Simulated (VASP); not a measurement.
# CuO (Cccm) in VASP: a series of runs

The runs below take CuO through single point, with PBEsol.

All numbers are computed with VASP 6.6.1; they aren't measurements. Logs are shortened: lines on timing, memory, paths and dates and some standing lists are left out, and cuts for length are marked.

### 1 The cell of the first run

It takes space group Cccm (No. 66, orthorhombic). The conventional cell has a = 3.023 Å, b = 4.656 Å, c = 5.142 Å, α = 90.00°, β = 90.00°, γ = 90.00°. Cu (site symmetry 2/m) has 4 O at 1.89 Å within 2.5 Å. O (site symmetry 222) has 4 Cu at 1.89 Å and 2 O at 2.57 Å within 2.6 Å.

### 2 Single point, PBEsol

INCAR

```
  PREC = Accurate
  ENCUT = 520
  EDIFF = 1E-6
  ISMEAR = 0
  SIGMA = 0.1
  LREAL = False
  LASPH = True
  NELM = 60
  ALGO = Normal
  ISIF = 2
  LWAVE = False
  LCHARG = False
  GGA = PS
  NBANDS = 25
```

KPOINTS

```
regular mesh
0
Gamma
  14 14 8
```

POSCAR

```
CuO
1.0
    1.5114330859     -2.3279702106      0.0000000000
    1.5114330859      2.3279702106      0.0000000000
    0.0000000000      0.0000000000      5.1417896571
Cu O
2 2
Direct
    0.0000000000      0.5000000000      0.0000000000
    0.5000000000      0.0000000000      0.5000000000
    0.5000000000      0.5000000000      0.2500000000
    0.5000000000      0.5000000000      0.7500000000
```

Potentials or basis: VASP PAW PBE potentials, release 64 (Cu, O).

On the command line:

```sh
$ cat potpaw_PBE.64/Cu/POTCAR potpaw_PBE.64/O/POTCAR > POTCAR
$ mpirun -np 1 vasp_std > vasp.out
```

OUTCAR:

```text
PREC = Accurate
   ENCUT = 520
   EDIFF = 1E-6
   ISMEAR = 0
   LREAL = False
   LASPH = True
   NELM = 60
   ISIF = 2
   GGA = PS

 ion  position               nearest neighbor table
   1  0.000  0.500  0.000-   3 1.89   4 1.89   3 1.89   4 1.89
   2  0.500  0.000  0.500-   3 1.89   4 1.89   3 1.89   4 1.89
   3  0.500  0.500  0.250-   1 1.89   2 1.89   2 1.89   1 1.89
   4  0.500  0.500  0.750-   1 1.89   2 1.89   2 1.89   1 1.89

  LATTYP: Found a base centered orthorhombic cell.
 ALAT       =     3.0228661718
 B/A-ratio  =     1.5402403403
 C/A-ratio  =     1.7009650328

  Lattice vectors:

 A1 = (   1.5114330859,  -2.3279702106,   0.0000000000)
 A2 = (   1.5114330859,   2.3279702106,   0.0000000000)
 A3 = (   0.0000000000,   0.0000000000,   5.1417896571)

Analysis of symmetry for initial positions (statically):
=====================================================================
 Subroutine PRICEL returns:
 Original cell was already a primitive cell.

 Routine SETGRP: Setting up the symmetry group for a
 base centered orthorhombic supercell.

 Subroutine GETGRP returns: Found  8 space group operations
 (whereof  4 operations were pure point group operations)
 out of a pool of  8 trial point group operations.

The static configuration has the point symmetry C_2h.
 The point group associated with its full space group is D_2h.

Analysis of symmetry for dynamics (positions and initial velocities):
=====================================================================
 Subroutine PRICEL returns:
 Original cell was already a primitive cell.

 Routine SETGRP: Setting up the symmetry group for a
 base centered orthorhombic supercell.

 Subroutine GETGRP returns: Found  8 space group operations
 (whereof  4 operations were pure point group operations)
 out of a pool of  8 trial point group operations.

The dynamic configuration has the point symmetry C_2h.
 The point group associated with its full space group is D_2h.

 Subroutine INISYM returns: Found  8 space group operations
 (whereof  4 operations are pure point group operations),
 and found     1 'primitive' translations

----------------------------------------------------------------------------------------

                                     Primitive cell

  volume of cell :      36.1835

  direct lattice vectors                    reciprocal lattice vectors
     1.511433086 -2.327970211  0.000000000     0.330811866 -0.214779381  0.000000000
     1.511433086  2.327970211  0.000000000     0.330811866  0.214779381  0.000000000
     0.000000000  0.000000000  5.141789657     0.000000000  0.000000000  0.194484813

  length of vectors
     2.775585573  2.775585573  5.141789657     0.394419413  0.394419413  0.194484813

  position of ions in fractional coordinates (direct lattice)
     1.000000000  0.500000000  0.000000000
     0.500000000  1.000000000  0.500000000
     0.500000000  0.500000000  0.250000000
     0.500000000  0.500000000  0.750000000

  ion indices of the primitive-cell ions
   primitive index   ion index
                 1           1
                 2           2
                 3           3
                 4           4

----------------------------------------------------------------------------------------

 KPOINTS: regular mesh

Automatic generation of k-mesh.
 Grid dimensions read from file:
 generate k-points for:   14   14    8

 Generating k-lattice:

  Cartesian coordinates                     Fractional coordinates (reciprocal lattice)
     0.023629419 -0.015341384  0.000000000     0.071428571  0.000000000  0.000000000
     0.023629419  0.015341384  0.000000000     0.000000000  0.071428571  0.000000000
     0.000000000  0.000000000  0.024310602     0.000000000  0.000000000  0.125000000

  Length of vectors
     0.028172815  0.028172815  0.024310602

  Shift w.r.t. Gamma in fractional coordinates (k-lattice)
     0.000000000  0.000000000  0.000000000

 Subroutine IBZKPT returns following result:
 ===========================================

 Found    285 irreducible k-points:

 Following reciprocal coordinates:
            Coordinates               Weight
  0.000000  0.000000  0.000000      1.000000
  0.071429 -0.000000  0.000000      4.000000
  0.142857 -0.000000  0.000000      4.000000
  0.214286  0.000000  0.000000      4.000000
  0.285714 -0.000000  0.000000      4.000000
  0.357143 -0.000000  0.000000      4.000000
[... 16 lines left out ...]
  0.214286  0.142857  0.000000      4.000000
  0.285714  0.142857  0.000000      4.000000
 [... further k-points ...]
   k-points           NKPTS =    285   k-points in BZ     NKDIM =    285   number of bands    NBANDS=     25
   number of dos      NEDOS =    301   number of ions     NIONS =      4
   total plane-waves  NPLWV =  23040
   dimension x,y,z NGX =    24 NGY =   24 NGZ =   40
   dimension x,y,z NGXF=    48 NGYF=   48 NGZF=   80
   ions per type =               2   2
   NGX,Y,Z   is equivalent  to a cutoff of  14.37, 14.37, 12.93 a.u.
   NGXF,Y,Z  is equivalent  to a cutoff of  28.75, 28.75, 25.87 a.u.
 SYSTEM =  unknown system
   PREC   = accura    normal or accurate (medium, high low for compatibility)
   ISTART =      0    job   : 0-new  1-cont  2-samecut
   ICHARG =      2    charge: 1-file 2-atom 10-const
   ISPIN  =      1    spin polarized calculation?
   LNONCOLLINEAR =      F non collinear calculations
   LSORBIT =      F    spin-orbit coupling
   LASPH  =      T    aspherical Exc in radial PAW
   ENCUT  =  520.0 eV  38.22 Ry    6.18 a.u.   5.16  5.16  9.56*2*pi/ulx,y,z
   NELM   =     60;   NELMIN=  2; NELMDL= -5     # of ELM steps
   EDIFF  = 0.1E-05   stopping-criterion for ELM
   LREAL  =      F    real-space projection
   EDIFFG = 0.1E-04   stopping-criterion for IOM
   NSW    =      0    number of steps for IOM
   IBRION =     -1    ionic relax: 0-MD 1-quasi-New 2-CG
   NFREE  =      0    steps in history (QN), initial steepest desc. (CG)
   ISIF   =      2    stress and relaxation
   ISYM   =      2    0-nonsym 1-usesym 2-fastsym
   POTIM  = 0.5000    time-step for ionic-motion
   TEBEG  =    0.0;   TEEND  =   0.0 temperature during run
   PSTRESS=    0.0 pullay stress
   NELECT =      34.0000    total number of electrons
   NUPDOWN=      -1.0000    fix difference up-down
   EMIN   =  10.00;   EMAX   =-10.00  energy-range for DOS
   EFERMI =   0.00;   METHOD = LEGACY
   ISMEAR =     0;   SIGMA  =   0.10  broadening in eV -4-tet -1-fermi 0-gaus
   EFERMI_NEDOS =   21; number of points for ismear=-14 and -15
   IALGO  =     38    algorithm
   IMIX   =      4    mixing-type and parameters
     AMIX     =   0.40;   BMIX     =  1.00
     AMIX_MAG =   1.60;   BMIX_MAG =  1.00
  volume/ion in A,a.u.               =       9.05        61.04
  Fermi-wavevector in a.u.,A,eV,Ry     =   1.603483  3.030143 34.982708  2.571156
  Thomas-Fermi vector in A             =   2.700138
   LORBIT       =      0    0 simple, 1 ext, 2 COOP (PROOUT), +10 PAW based schemes
   GGA     = PS    functional components
   LHFCALC =     F    Hartree Fock is set to
   AEXX    =    0.0000 exact exchange contribution
   IVDW    =     0    specifies the selected vdW correction
   LEPSILON=     F    determine dielectric tensor
   LRPA    =     F    only Hartree local field effects (RPA)
 non-spin polarized calculation
 Gauss-broadening in eV      SIGMA  =   0.10
  energy-cutoff  :      520.00
  volume of cell :       36.18
 maximum number of plane-waves:       996
 NGX is ok and might be reduce to    24

 number of electron      33.9999980 magnetization

 Free energy of the ion-electron system (eV)
  ---------------------------------------------------
  ext. energy  EPLUGINS =         0.00000000
  ---------------------------------------------------
  free energy    TOTEN  =       -21.05123330 eV

  energy without entropy =      -21.03866427  energy(sigma->0) =      -21.04494879

 E-fermi :   7.1094     XC(G=0): -12.8679

 val. band max:        7.1025466067   @ k =  -0.2143   0.1429   0.1250
 cond. band min:       7.1131025774   @ k =   0.4286   0.1429   0.5000
 fundamental gap:      0.0105559708
 Fermi energy:         7.1094096666

 k-point     1 :       0.0000    0.0000    0.0000
  band No.  band energies     occupation
      1     -13.7442      2.00000
      2     -12.2472      2.00000
      3      -2.3871      2.00000
      4       0.8720      2.00000
      5       1.9506      2.00000
      6       3.2313      2.00000
[... 17 lines left out ...]
     24      24.6729      0.00000
     25      25.3524      0.00000

 k-point     2 :       0.0714   -0.0000    0.0000
  band No.  band energies     occupation
      1     -13.6952      2.00000
      2     -12.2237      2.00000
      3      -2.3166      2.00000
      4       0.8443      2.00000
      5       1.8787      2.00000
      6       2.8153      2.00000
[... 17 lines left out ...]
     24      25.0353      0.00000
     25      25.0981      0.00000

 k-point     3 :       0.1429   -0.0000    0.0000
  band No.  band energies     occupation
      1     -13.5550      2.00000
      2     -12.1574      2.00000
      3      -2.1155      2.00000
      4       0.7638      2.00000
      5       1.7148      2.00000
      6       1.9801      2.00000
[... 17 lines left out ...]
     24      24.1376      0.00000
     25      24.2448      0.00000

 k-point     4 :       0.2143    0.0000    0.0000
  band No.  band energies     occupation
      1     -13.3429      2.00000
      2     -12.0588      2.00000
      3      -1.8153      2.00000
      4       0.6418      2.00000
      5       1.0675      2.00000
      6       1.5406      2.00000
[... 17 lines left out ...]
     24      23.2242      0.00000
     25      23.4441      0.00000
[... 477 lines left out ...]
 k-point    22 :       0.1429    0.1429    0.0000
  band No.  band energies     occupation
      1     -13.2764      2.00000
      2     -12.0065      2.00000
      3      -1.7411      2.00000
      4       0.5585      2.00000
      5       1.1129      2.00000
      6       1.3020      2.00000
[... 17 lines left out ...]
     24      22.7313      0.00000
     25      22.9619      0.00000

 k-point    23 :       0.2143    0.1429    0.0000
  band No.  band energies     occupation
      1     -13.0508      2.00000
      2     -11.9029      2.00000
      3      -1.4310      2.00000
      4       0.4356      2.00000
      5       0.5044      2.00000
      6       1.0869      2.00000
[... 17 lines left out ...]
     24      22.1077      0.00000
     25      22.2023      0.00000

 k-point    24 :       0.2857    0.1429    0.0000
  band No.  band energies     occupation
      1     -12.8167      2.00000
      2     -11.8067      2.00000
      3      -1.1099      2.00000
      4      -0.1216      2.00000
      5       0.3232      2.00000
      6       0.9685      2.00000
[... 17 lines left out ...]
     24      21.4418      0.00000
     25      21.6070      0.00000

 [... further k-points ...]

------------------------ aborting loop because EDIFF is reached ----------------------------------------

  FORCE on cell =-STRESS in cart. coord.  units (eV):
  Direction    XX          YY          ZZ          XY          YZ          ZX
  --------------------------------------------------------------------------------------
  -------------------------------------------------------------------------------------
  Total        4.5921781      4.8272678      4.8531082      0.0000000      0.0000000      0.0000000
  in kB      203.3380542    213.7476384    214.8918334      0.0000000      0.0000000      0.0000000
  external PRESSURE =     210.6591753 kB  Pullay stress =       0.0000000 kB

 VOLUME and BASIS-vectors are now :
 -----------------------------------------------------------------------------
  energy-cutoff  :      520.00
  volume of cell :       36.18
      direct lattice vectors                 reciprocal lattice vectors
     1.511433086 -2.327970211  0.000000000     0.330811866 -0.214779381  0.000000000
     1.511433086  2.327970211  0.000000000     0.330811866  0.214779381  0.000000000
     0.000000000  0.000000000  5.141789657     0.000000000  0.000000000  0.194484813

 POSITION                                       TOTAL-FORCE (eV/Angst)
 -----------------------------------------------------------------------------------
      0.75572      1.16399      0.00000         0.000000     -0.000000      0.000000
      0.75572     -1.16399      2.57089        -0.000000     -0.000000      0.000000
      1.51143      0.00000      1.28545         0.000000      0.000000      0.000000
      1.51143      0.00000      3.85634         0.000000      0.000000      0.000000
 -----------------------------------------------------------------------------------
    total drift:                                0.000000     -0.000000     -0.000000

  FREE ENERGIE OF THE ION-ELECTRON SYSTEM (eV)
  ---------------------------------------------------
  free  energy   TOTEN  =       -21.0512333021 eV

  energy  without entropy=      -21.0386642700  energy(sigma->0) =      -21.04494879
```

Wall time 94 s (1 thread of Intel Xeon 6975P-C (Granite Rapids), shared host); peak memory 0.32 GiB.

Results:

```yaml
Free_energy: -21.0512 eV
Pressure: 21.1 GPa
Band_gap_on_the_k_mesh: zero (bands 17 and 18 overlap by 0.78 eV)
```

Stress tensor (GPa, compression positive):
```
20.33  0.00  0.00
 0.00 21.37  0.00
 0.00  0.00 21.49
```

Caveat: the cell stands under pressure; the PAW data sets were made with another functional, which shifts forces and pressure a little; semilocal functionals often make such compounds metallic where correlation or magnetic order opens a gap, which also shifts bond lengths. With open d or f shells a metallic result of PBEsol can be an artefact of self-interaction; +U or a hybrid may open a gap.

### 3 Single point, PBEsol

This run uses another cell than the first one, of 8.23 Å³/atom.

INCAR

```
  PREC = Accurate
  ENCUT = 520
  EDIFF = 1E-6
  ISMEAR = 0
  SIGMA = 0.1
  LREAL = F
  LASPH = T
  NELM = 80
  ALGO = Normal
  ISIF = 2
  LWAVE = F
  LCHARG = F
  GGA = PS
  NBANDS = 25
```

KPOINTS

```
Automatic mesh
0
Gamma
  16 16 8
```

POSCAR

```
CuO
1.0
    1.3658076156     -2.3522238634      0.0000000000
    1.3658076156      2.3522238634      0.0000000000
    0.0000000000      0.0000000000      5.1245444309
Cu O
2 2
Direct
    0.0000000000      0.5000000000      0.0000000000
    0.5000000000      0.0000000000      0.5000000000
    0.5000000000      0.5000000000      0.2500000000
    0.5000000000      0.5000000000      0.7500000000
```

Potentials or basis: VASP PAW PBE potentials, release 64 (Cu, O).

On the command line:

```sh
$ cat potpaw_PBE.64/Cu/POTCAR potpaw_PBE.64/O/POTCAR > POTCAR
$ mpirun -np 1 vasp_std > vasp.out
```

OUTCAR:

```text
PREC = Accurate
   ENCUT = 520
   EDIFF = 1E-6
   ISMEAR = 0
   LREAL = F
   LASPH = T
   NELM = 80
   ISIF = 2
   GGA = PS

 ion  position               nearest neighbor table
   1  0.000  0.500  0.000-   3 1.87   4 1.87   3 1.87   4 1.87
   2  0.500  0.000  0.500-   3 1.87   4 1.87   3 1.87   4 1.87
   3  0.500  0.500  0.250-   1 1.87   2 1.87   2 1.87   1 1.87
   4  0.500  0.500  0.750-   1 1.87   2 1.87   2 1.87   1 1.87

  LATTYP: Found a base centered orthorhombic cell.
[... 874 lines left out ...]
  Direction    XX          YY          ZZ          XY          YZ          ZX
  --------------------------------------------------------------------------------------
  -------------------------------------------------------------------------------------
  Total        8.2903777      8.5591826      8.5878516      0.0000000      0.0000000      0.0000000
  in kB      403.3958823    416.4754787    417.8704628      0.0000000      0.0000000      0.0000000
  external PRESSURE =     412.5806079 kB  Pullay stress =       0.0000000 kB

 VOLUME and BASIS-vectors are now :
 -----------------------------------------------------------------------------
  energy-cutoff  :      520.00
  volume of cell :       32.93
      direct lattice vectors                 reciprocal lattice vectors
     1.365807616 -2.352223863  0.000000000     0.366083769 -0.212564802  0.000000000
     1.365807616  2.352223863  0.000000000     0.366083769  0.212564802  0.000000000
     0.000000000  0.000000000  5.124544431     0.000000000  0.000000000  0.195139297

 POSITION                                       TOTAL-FORCE (eV/Angst)
 -----------------------------------------------------------------------------------
      0.68290      1.17611      0.00000         0.000000     -0.000000      0.000000
      0.68290     -1.17611      2.56227         0.000000     -0.000000      0.000000
      1.36581      0.00000      1.28114         0.000000      0.000000     -0.000000
      1.36581      0.00000      3.84341         0.000000      0.000000      0.000000
 -----------------------------------------------------------------------------------
    total drift:                                0.000000      0.000000      0.000000

  FREE ENERGIE OF THE ION-ELECTRON SYSTEM (eV)
  ---------------------------------------------------
  free  energy   TOTEN  =       -20.4543106653 eV

  energy  without entropy=      -20.4435645699  energy(sigma->0) =      -20.44893762
```

stdout:

```text
POSCAR found type information on POSCAR CuO
 POSCAR found :  2 types and       4 ions
 scaLAPACK will be used
 -----------------------------------------------------------------------------
|                                                                             |
|                                                                             |
|     You enforced a specific xc type in the INCAR file but a different       |
|     I HOPE YOU KNOW WHAT YOU ARE DOING!                                     |
|                                                                             |
 -----------------------------------------------------------------------------

 LDA part: xc-table for (Slater+PW92), standard interpolation
 POSCAR, INCAR and KPOINTS ok, starting setup
 FFT: planning ... GRIDC
 FFT: planning ... GRID_SOFT
 FFT: planning ... GRID
 WAVECAR not read
 entering main loop
```

Run time: 2.2 min. Hardware: 1 thread of Intel Xeon 6975P-C (Granite Rapids), shared host; peak memory 0.34 GiB.

Results:

- Free energy: -20.4543 eV
- Pressure: 41.3 GPa
- Band gap on the k mesh: zero (bands 17 and 18 overlap by 0.87 eV)

Levels at points of the mesh, in eV from the Fermi level:
```tsv
k point	band 14	band 15	band 16	band 17	band 18	band 19	band 20	band 21
(0.00, 0.00, 0.00)	-2.79	-2.55	-2.23	0.07	1.29	2.57	7.83	8.70
(0.50, 0.00, 0.00)	-1.92	-1.84	-1.58	0.18	0.36	3.72	5.82	9.39
(0.50, 0.50, 0.00)	-2.45	-1.68	-1.51	-1.00	1.43	4.87	6.04	10.09
(0.00, 0.00, 0.50)	-2.80	-1.85	-1.85	0.26	0.26	4.96	4.96	12.61
(0.50, 0.00, 0.50)	-2.38	-1.95	-1.38	0.27	0.60	4.92	6.43	8.41
(0.50, 0.50, 0.50)	-1.88	-1.57	-1.57	-0.49	-0.49	7.08	7.08	8.11
```

Caveat: the cell stands under pressure; the PAW data sets were made with another functional, which shifts forces and pressure a little; semilocal functionals often make such compounds metallic where correlation or magnetic order opens a gap, which also shifts bond lengths. With open d or f shells a metallic result of PBEsol can be an artefact of self-interaction; +U or a hybrid may open a gap.
